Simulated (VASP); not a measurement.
The system is CaHN.

```
Ca H N
1.0
     3.52222    0.00000    0.00000
     0.00000    3.52222    0.00000
     0.00000    0.00000    5.48827
Ca H N
2 2 2
Direct
  0.00000 0.00000 0.05013
  0.50000 0.50000 0.55013
  0.50000 0.50000 0.14193
  0.00000 0.00000 0.64193
  0.00000 0.00000 0.45793
  0.50000 0.50000 0.95793
```

This cell differs from its parent crystal: strain along c alone, the other axes held: -3.0 %.

| Item | Value |
| --- | --- |
| Program | VASP 6.6.1 |
| Task | relaxation of the atoms |
| Functional | r2SCAN |
| Potentials or basis | VASP PAW PBE potentials, release 64 (Ca_sv, H, N) |
| Cutoff | 520 eV |
| k mesh | 6 × 6 × 4 |
| Occupations | gaussian, width 0.02 eV |
| Spin | no spin polarisation |

At the start: pressure 4.2 GPa; volume 11.35 Å³/atom.

**Question.** Where does the relaxation end?

**Answer.** Over 6 steps the energy falls by 2.1 meV/atom at a fixed cell; space group I4mm (No. 107, to 0.1 Å) before and after.

Step by step:
| step | energy change (eV) | largest force (eV/Å) | pressure (GPa) |
| --- | --- | --- | --- |
| 1 | 0.0000 | 0.6658 | 4.23 |
| 2 | 0.0541 | 1.6154 | 1.49 |
| 3 | -0.0087 | 0.1892 | 3.43 |
| 4 | -0.0121 | 0.0790 | 3.25 |
| 5 | -0.0128 | 0.0082 | 3.13 |
| 6 | -0.0128 | 0.0071 | 3.13 |

Final structure:
```cif
data_structure
_symmetry_space_group_name_H-M 'P 1'
_symmetry_Int_Tables_number 1
_cell_length_a 3.5222
_cell_length_b 3.5222
_cell_length_c 5.4883
_cell_angle_alpha 90.000
_cell_angle_beta 90.000
_cell_angle_gamma 90.000
_cell_volume 68.09
loop_
_atom_site_label
_atom_site_type_symbol
_atom_site_fract_x
_atom_site_fract_y
_atom_site_fract_z
_atom_site_occupancy
Ca1 Ca 0.00000 0.00000 0.04703 1
Ca2 Ca 0.50000 0.50000 0.54703 1
H1 H 0.50000 0.50000 0.14480 1
H2 H 0.00000 0.00000 0.64480 1
N1 N 0.00000 0.00000 0.45817 1
N2 N 0.50000 0.50000 0.95817 1
```

Caveat: the cell differs from its parent crystal (strain along c alone, the other axes held: -3.0 %); the PAW data sets were made with another functional, which shifts forces and pressure a little.

The r2SCAN relaxation behind this (6 atoms in its input) took 10 min of wall time on one MPI rank of Intel Xeon 8481C. Launch command: `mpirun -np 1 vasp_std > vasp.out`. The host was shared with other jobs, which can slow a run.
